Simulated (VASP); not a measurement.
# La2Hf2O (P4/mmm) in VASP: notebook

The runs below take La2Hf2O through relaxation of cell and atoms, with PBE.

Program: VASP 6.6.1. These are calculated values, not measurements. Logs are shortened: lines on timing, memory, paths and dates and some standing lists are left out, and cuts for length are marked.

**1. The cell of the first run**

Symmetry: P4/mmm, No. 123, tetragonal system. The conventional cell has a = 4.437 Å, b = 4.437 Å, c = 5.903 Å, α = 90.00°, β = 90.00°, γ = 90.00°. La (site symmetry 4/mmm) has 4 La at 3.14 Å and 8 Hf at 3.69 Å within 4.1 Å. Within 3.9 Å of La (site symmetry 4/mmm) lie 2 O at 2.95 Å and 4 La at 3.14 Å and 8 Hf at 3.69 Å. Hf (site symmetry mmm) has 2 O at 2.22 Å within 2.9 Å. Within 3.0 Å of O (site symmetry 4/mmm) lie 4 Hf at 2.22 Å and 2 La at 2.95 Å.

The cell was generated, and may not be a known phase.

**2. Relaxation of cell and atoms, PBE**

File INCAR:

```
SYSTEM = La2Hf2O
ALGO     = Normal         ! electronic algorithm
EDIFF    = 1E-6           ! SCF threshold, eV
EDIFFG   = -0.04          ! ionic threshold
ENCUT    = 600            ! plane-wave cutoff, eV
GGA      = PE             ! functional
IBRION   = 2              ! ionic algorithm
ISIF     = 3              ! what is computed and relaxed
ISMEAR   = 0              ! smearing method
LASPH    = .True.         ! aspherical terms in the spheres
LCHARG   = .False.        ! write CHGCAR
LREAL    = .False.        ! projectors in reciprocal space
LWAVE    = .False.        ! write WAVECAR
NELM     = 60             ! most SCF steps
NSW      = 90             ! ionic steps
PREC     = Accurate       ! precision mode
SIGMA    = 0.1            ! smearing width, eV
```

File KPOINTS:

```
k-points
0
Gamma
  4 4 4
  0 0 0
```

File POSCAR:

```
La2Hf2O
1.0
    4.4370069600      0.0000000000      0.0000000000
    0.0000000000      4.4370069600      0.0000000000
    0.0000000000      0.0000000000      5.9028168300
La Hf O
2 2 1
Direct
    0.0000000000      0.0000000000      0.0000000000
    0.5000000000      0.5000000000      0.0000000000
    0.0000000000      0.5000000000      0.5000000000
    0.5000000000      0.0000000000      0.5000000000
    0.5000000000      0.5000000000      0.5000000000
```

Potentials or basis: VASP PAW PBE potentials, release 64 (La, Hf_pv, O).

Launch:

```sh
cat potpaw_PBE.64/La/POTCAR potpaw_PBE.64/Hf_pv/POTCAR potpaw_PBE.64/O/POTCAR > POTCAR
mpirun -np 1 vasp_std > vasp.out
```

OUTCAR:

```text
SYSTEM = La2Hf2O
   EDIFF = 1E-6
   EDIFFG = -0.04
   ENCUT = 600
   GGA = PE
   IBRION = 2
   ISIF = 3
   ISMEAR = 0
   LASPH = .True.
   LREAL = .False.
   NELM = 60
   NSW = 90
   PREC = Accurate

 ion  position               nearest neighbor table
   1  0.000  0.000  0.000-   2 3.14   2 3.14   2 3.14   2 3.14   4 3.69   3 3.69   3 3.69   3 3.69
                             4 3.69   4 3.69   4 3.69   3 3.69
   2  0.500  0.500  0.000-   1 3.14   1 3.14   1 3.14   1 3.14   4 3.69   3 3.69   4 3.69   4 3.69
                             4 3.69   3 3.69   3 3.69   3 3.69
   3  0.000  0.500  0.500-   5 2.22   5 2.22   4 3.14   4 3.14   4 3.14   4 3.14   1 3.69   1 3.69
                             1 3.69   2 3.69   2 3.69   1 3.69   2 3.69   2 3.69
   4  0.500  0.000  0.500-   5 2.22   5 2.22   3 3.14   3 3.14   3 3.14   3 3.14   2 3.69   1 3.69
                             2 3.69   2 3.69   1 3.69   1 3.69   1 3.69   2 3.69
   5  0.500  0.500  0.500-   3 2.22   4 2.22   4 2.22   3 2.22

  LATTYP: Found a simple tetragonal cell.
 ALAT       =     4.4370069600
 C/A-ratio  =     1.3303600565

  Lattice vectors:

 A1 = (   4.4370069600,   0.0000000000,   0.0000000000)
 A2 = (   0.0000000000,   4.4370069600,   0.0000000000)
 A3 = (   0.0000000000,   0.0000000000,   5.9028168300)

Analysis of symmetry for initial positions (statically):
=====================================================================
 Subroutine PRICEL returns:
 Original cell was already a primitive cell.

 Routine SETGRP: Setting up the symmetry group for a
 simple tetragonal supercell.

 Subroutine GETGRP returns: Found 16 space group operations
 (whereof 16 operations were pure point group operations)
 out of a pool of 16 trial point group operations.

The static configuration has the point symmetry D_4h.

Analysis of symmetry for dynamics (positions and initial velocities):
=====================================================================
 Subroutine PRICEL returns:
 Original cell was already a primitive cell.

 Routine SETGRP: Setting up the symmetry group for a
 simple tetragonal supercell.

 Subroutine GETGRP returns: Found 16 space group operations
 (whereof 16 operations were pure point group operations)
 out of a pool of 16 trial point group operations.

The dynamic configuration has the point symmetry D_4h.

 Subroutine INISYM returns: Found 16 space group operations
 (whereof 16 operations are pure point group operations),
 and found     1 'primitive' translations

----------------------------------------------------------------------------------------

                                     Primitive cell

  volume of cell :     116.2089

  direct lattice vectors                    reciprocal lattice vectors
     4.437006960  0.000000000  0.000000000     0.225377154  0.000000000  0.000000000
     0.000000000  4.437006960  0.000000000     0.000000000  0.225377154  0.000000000
     0.000000000  0.000000000  5.902816830     0.000000000  0.000000000  0.169410644

  length of vectors
     4.437006960  4.437006960  5.902816830     0.225377154  0.225377154  0.169410644

  position of ions in fractional coordinates (direct lattice)
     0.000000000  0.000000000  0.000000000
     0.500000000  0.500000000  0.000000000
     0.000000000  0.500000000  0.500000000
     0.500000000  0.000000000  0.500000000
     0.500000000  0.500000000  0.500000000

  ion indices of the primitive-cell ions
   primitive index   ion index
                 1           1
                 2           2
                 3           3
                 4           4
                 5           5

----------------------------------------------------------------------------------------

 KPOINTS: k-points

Automatic generation of k-mesh.
 Grid dimensions read from file:
 generate k-points for:    4    4    4

 Generating k-lattice:

  Cartesian coordinates                     Fractional coordinates (reciprocal lattice)
     0.056344288  0.000000000  0.000000000     0.250000000  0.000000000  0.000000000
     0.000000000  0.056344288  0.000000000     0.000000000  0.250000000  0.000000000
     0.000000000  0.000000000  0.042352661     0.000000000  0.000000000  0.250000000

  Length of vectors
     0.056344288  0.056344288  0.042352661

  Shift w.r.t. Gamma in fractional coordinates (k-lattice)
     0.000000000  0.000000000  0.000000000

 Subroutine IBZKPT returns following result:
 ===========================================

 Found     18 irreducible k-points:

 Following reciprocal coordinates:
            Coordinates               Weight
  0.000000  0.000000  0.000000      1.000000
  0.250000  0.000000  0.000000      4.000000
  0.500000  0.000000  0.000000      2.000000
  0.250000  0.250000  0.000000      4.000000
  0.500000  0.250000  0.000000      4.000000
  0.500000  0.500000  0.000000      1.000000
[... 10 lines left out ...]
  0.500000  0.250000  0.500000      4.000000
  0.500000  0.500000  0.500000      1.000000
   k-points           NKPTS =     18   k-points in BZ     NKDIM =     18   number of bands    NBANDS=     28
   number of dos      NEDOS =    301   number of ions     NIONS =      5
   total plane-waves  NPLWV =  62208
   dimension x,y,z NGX =    36 NGY =   36 NGZ =   48
   dimension x,y,z NGXF=    72 NGYF=   72 NGZF=   96
   ions per type =               2   2   1
   NGX,Y,Z   is equivalent  to a cutoff of  13.49, 13.49, 13.52 a.u.
   NGXF,Y,Z  is equivalent  to a cutoff of  26.98, 26.98, 27.04 a.u.
 SYSTEM =  La2Hf2O
   PREC   = accura    normal or accurate (medium, high low for compatibility)
   ISTART =      0    job   : 0-new  1-cont  2-samecut
   ICHARG =      2    charge: 1-file 2-atom 10-const
   ISPIN  =      1    spin polarized calculation?
   LNONCOLLINEAR =      F non collinear calculations
   LSORBIT =      F    spin-orbit coupling
   LASPH  =      T    aspherical Exc in radial PAW
   ENCUT  =  600.0 eV  44.10 Ry    6.64 a.u.   8.86  8.86 11.79*2*pi/ulx,y,z
   NELM   =     60;   NELMIN=  2; NELMDL= -5     # of ELM steps
   EDIFF  = 0.1E-05   stopping-criterion for ELM
   LREAL  =      F    real-space projection
   EDIFFG = -.4E-01   stopping-criterion for IOM
   NSW    =     90    number of steps for IOM
   IBRION =      2    ionic relax: 0-MD 1-quasi-New 2-CG
   NFREE  =      1    steps in history (QN), initial steepest desc. (CG)
   ISIF   =      3    stress and relaxation
   ISYM   =      2    0-nonsym 1-usesym 2-fastsym
   POTIM  = 0.5000    time-step for ionic-motion
   TEBEG  =    0.0;   TEEND  =   0.0 temperature during run
   PSTRESS=    0.0 pullay stress
   NELECT =      48.0000    total number of electrons
   NUPDOWN=      -1.0000    fix difference up-down
   EMIN   =  10.00;   EMAX   =-10.00  energy-range for DOS
   EFERMI =   0.00;   METHOD = LEGACY
   ISMEAR =     0;   SIGMA  =   0.10  broadening in eV -4-tet -1-fermi 0-gaus
   EFERMI_NEDOS =   21; number of points for ismear=-14 and -15
   IALGO  =     38    algorithm
   IMIX   =      4    mixing-type and parameters
     AMIX     =   0.40;   BMIX     =  1.00
     AMIX_MAG =   1.60;   BMIX_MAG =  1.00
  volume/ion in A,a.u.               =      23.24       156.84
  Fermi-wavevector in a.u.,A,eV,Ry     =   1.219201  2.303956 20.224403  1.486452
  Thomas-Fermi vector in A             =   2.354462
   LORBIT       =      0    0 simple, 1 ext, 2 COOP (PROOUT), +10 PAW based schemes
   GGA     = PE    functional components
   LHFCALC =     F    Hartree Fock is set to
   AEXX    =    0.0000 exact exchange contribution
   IVDW    =     0    specifies the selected vdW correction
   LEPSILON=     F    determine dielectric tensor
   LRPA    =     F    only Hartree local field effects (RPA)
 conjugate gradient relaxation of ions
 non-spin polarized calculation
 Gauss-broadening in eV      SIGMA  =   0.10
  energy-cutoff  :      600.00
  volume of cell :      116.21
 maximum number of plane-waves:      3904
 NGX is ok and might be reduce to    36

--------------------------------------- Ionic step        1  -------------------------------------------

 number of electron      47.9999994 magnetization

 Free energy of the ion-electron system (eV)
  ---------------------------------------------------
  ext. energy  EPLUGINS =         0.00000000
  ---------------------------------------------------
  free energy    TOTEN  =       -38.58083030 eV

  energy without entropy =      -38.54496584  energy(sigma->0) =      -38.56289807

------------------------ aborting loop because EDIFF is reached ----------------------------------------

  FORCE on cell =-STRESS in cart. coord.  units (eV):
  Direction    XX          YY          ZZ          XY          YZ          ZX
  --------------------------------------------------------------------------------------
  -------------------------------------------------------------------------------------
  Total        0.7204584      0.7204584     -5.9893192      0.0000000      0.0000000      0.0000000
  in kB        9.9329896      9.9329896    -82.5749872      0.0000000      0.0000000      0.0000000
  external PRESSURE =     -20.9030027 kB  Pullay stress =       0.0000000 kB
[... 258 lines left out ...]
  energy  without entropy=      -38.8256326929  energy(sigma->0) =      -38.84247866

--------------------------------------- Ionic step        8  -------------------------------------------

 number of electron      47.9999994 magnetization

 Free energy of the ion-electron system (eV)
  ---------------------------------------------------
  ext. energy  EPLUGINS =         0.00000000
  ---------------------------------------------------
  free energy    TOTEN  =       -38.85965023 eV

  energy without entropy =      -38.82612171  energy(sigma->0) =      -38.84288597

 E-fermi :   7.9063     XC(G=0): -10.9095

 val. band max:        7.9009269890   @ k =   0.2500   0.0000   0.5000
 cond. band min:       7.9435851804   @ k =   0.5000   0.2500   0.2500
 fundamental gap:      0.0426581913
 Fermi energy:         7.9063397500

 k-point     1 :       0.0000    0.0000    0.0000
  band No.  band energies     occupation
      1     -24.6513      2.00000
      2     -23.9136      2.00000
      3     -23.4078      2.00000
      4     -23.4078      2.00000
      5     -23.1372      2.00000
      6     -23.0494      2.00000
[... 579 lines left out ...]
  FREE ENERGIE OF THE ION-ELECTRON SYSTEM (eV)
  ---------------------------------------------------
  free  energy   TOTEN  =       -38.8596502344 eV

  energy  without entropy=      -38.8261217095  energy(sigma->0) =      -38.84288597

 reached required accuracy - stopping structural energy minimisation
```

Run time: 4.4 min. Hardware: 1 thread of Intel Xeon 6975P-C (Granite Rapids), shared host; peak memory 0.3 GiB.

Results:

```
Free energy                           : -38.8597 eV
Relaxed volume                        : 22.22 Å³/atom
Relaxed cell                          : a = 4.528 Å, b = 4.528 Å, c = 5.420 Å, α = 90.00°, β = 90.00°, γ = 90.00°
Space group after relaxing (to 0.1 Å) : P4/mmm (No. 123)
Energy gained by relaxing             : 55.8 meV/atom
Ionic steps                           : 8
Pressure after relaxing               : 0.0 GPa
Band gap on the k mesh                : zero (bands 24 and 25 overlap by 0.83 eV)
```

Step by step:
| step | energy change (eV) | largest force (eV/Å) | pressure (GPa) | volume (Å³) |
| --- | --- | --- | --- | --- |
| 1 | 0.0000 | 0.0000 | -2.09 | 116.21 |
| 2 | -0.2454 | 0.0000 | 0.29 | 111.02 |
| 3 | -0.2638 | 0.0000 | 1.31 | 109.49 |
| 4 | -0.2642 | 0.0000 | 1.53 | 109.20 |
| 5 | -0.2763 | 0.0000 | -0.75 | 112.17 |
| 6 | -0.2785 | 0.0000 | -0.16 | 111.32 |
| 7 | -0.2785 | 0.0000 | -0.11 | 111.27 |
| 8 | -0.2788 | 0.0000 | 0.01 | 111.12 |

Final structure:
```
La Hf O
1.0
     4.52785    0.00000    0.00000
     0.00000    4.52785    0.00000
     0.00000    0.00000    5.41999
La Hf O
2 2 1
Direct
  0.00000 0.00000 0.00000
  0.50000 0.50000 0.00000
  0.00000 0.50000 0.50000
  0.50000 0.00000 0.50000
  0.50000 0.50000 0.50000
```

Levels at points of the mesh, in eV from the Fermi level:
```tsv
k point	band 21	band 22	band 23	band 24	band 25	band 26	band 27	band 28
(0.00, 0.00, 0.00)	-2.17	-2.02	-2.02	-1.90	0.06	1.66	1.84	1.90
(0.50, 0.00, 0.00)	-0.83	-0.80	-0.51	-0.49	0.09	0.13	0.66	1.48
(0.50, 0.50, 0.00)	-0.96	-0.82	-0.82	-0.23	0.09	0.41	0.51	0.51
(0.00, 0.00, 0.50)	-1.81	-1.40	-0.80	-0.20	-0.20	0.08	0.19	0.33
(0.50, 0.00, 0.50)	-0.73	-0.47	-0.38	0.06	0.15	0.58	0.88	1.08
(0.50, 0.50, 0.50)	-1.79	-0.36	0.51	0.51	0.75	0.84	1.50	1.50
```

Caveat: spin-orbit coupling is left out, which moves the levels of the heavy elements.

**3. Relaxation of cell and atoms, PBE**

This run uses another cell than the first one, of 22.43 Å³/atom.

File INCAR:

```
ALGO = Normal
EDIFF = 1E-6
EDIFFG = -0.01
ENCUT = 600
GGA = PE
IBRION = 2
ISIF = 3
ISMEAR = 0
LASPH = True
LCHARG = False
LREAL = False
LWAVE = False
NELM = 60
NSW = 100
PREC = Accurate
SIGMA = 0.1
```

File KPOINTS:

```
k-points
0
Gamma
  8 8 8
```

Edit POSCAR of step 2 so:

```diff
@@ -2,5 +2,5 @@
 1.0
-    4.4370069600      0.0000000000      0.0000000000
-    0.0000000000      4.4370069600      0.0000000000
-    0.0000000000      0.0000000000      5.9028168300
+    4.5482903999      0.0000000000      0.0000000000
+    0.0000000000      4.5482903999      0.0000000000
+    0.0000000000      0.0000000000      5.4213797943
 La Hf O
```

Potentials or basis: VASP PAW PBE potentials, release 64 (La, Hf_pv, O).

Launch:

```sh
cat potpaw_PBE.64/La/POTCAR potpaw_PBE.64/Hf_pv/POTCAR potpaw_PBE.64/O/POTCAR > POTCAR
mpirun -np 1 vasp_std > vasp.out
```

Wall time 8.4 min (1 thread of Intel Xeon 6975P-C (Granite Rapids), shared host); peak memory 0.48 GiB.

It converged, with:

```
Free energy                           : -38.8926 eV
Relaxed volume                        : 22.20 Å³/atom
Relaxed cell                          : a = 4.525 Å, b = 4.525 Å, c = 5.420 Å, α = 90.00°, β = 90.00°, γ = 90.00°
Space group after relaxing (to 0.1 Å) : P4/mmm (No. 123)
Energy gained by relaxing             : 0.7 meV/atom
Ionic steps                           : 5
Pressure after relaxing               : 0.0 GPa
Band gap on the k mesh                : zero (bands 24 and 25 overlap by 1.23 eV)
```

Step by step:
```tsv
step	energy change (eV)	largest force (eV/Å)	pressure (GPa)	volume (Å³)
1	0.0000	0.0000	-0.84	112.15
2	-0.0023	0.0000	0.54	110.25
3	-0.0034	0.0000	0.03	110.94
4	-0.0035	0.0000	0.02	110.96
5	-0.0036	0.0000	0.00	110.99
```

Final structure:
```
La Hf O
1.0
     4.52522    0.00000    0.00000
     0.00000    4.52522    0.00000
     0.00000    0.00000    5.41997
La Hf O
2 2 1
Cartesian
  0.0000 0.0000 0.0000
  2.2626 2.2626 0.0000
  0.0000 2.2626 2.7100
  2.2626 0.0000 2.7100
  2.2626 2.2626 2.7100
```

Levels at points of the mesh, in eV from the Fermi level:
```tsv
k point	band 20	band 21	band 22	band 23	band 24	band 25	band 26	band 27	band 28
(0.00, 0.00, 0.00)	-3.19	-2.13	-1.99	-1.99	-1.87	0.10	1.68	1.87	1.93
(0.50, 0.00, 0.00)	-1.64	-0.81	-0.77	-0.49	-0.47	0.12	0.16	0.69	1.52
(0.50, 0.50, 0.00)	-1.25	-0.94	-0.80	-0.80	-0.21	0.14	0.45	0.54	0.54
(0.00, 0.00, 0.50)	-2.40	-1.76	-1.38	-0.75	-0.19	-0.19	0.10	0.22	0.36
(0.50, 0.00, 0.50)	-1.81	-0.71	-0.45	-0.36	0.11	0.20	0.60	0.91	1.11
(0.50, 0.50, 0.50)	-2.62	-1.76	-0.32	0.53	0.53	0.79	0.87	1.54	1.54
```

Caveat: spin-orbit coupling is left out, which moves the levels of the heavy elements.

The gap in the log of VASP goes by the Fermi energy; the results here count the filled bands.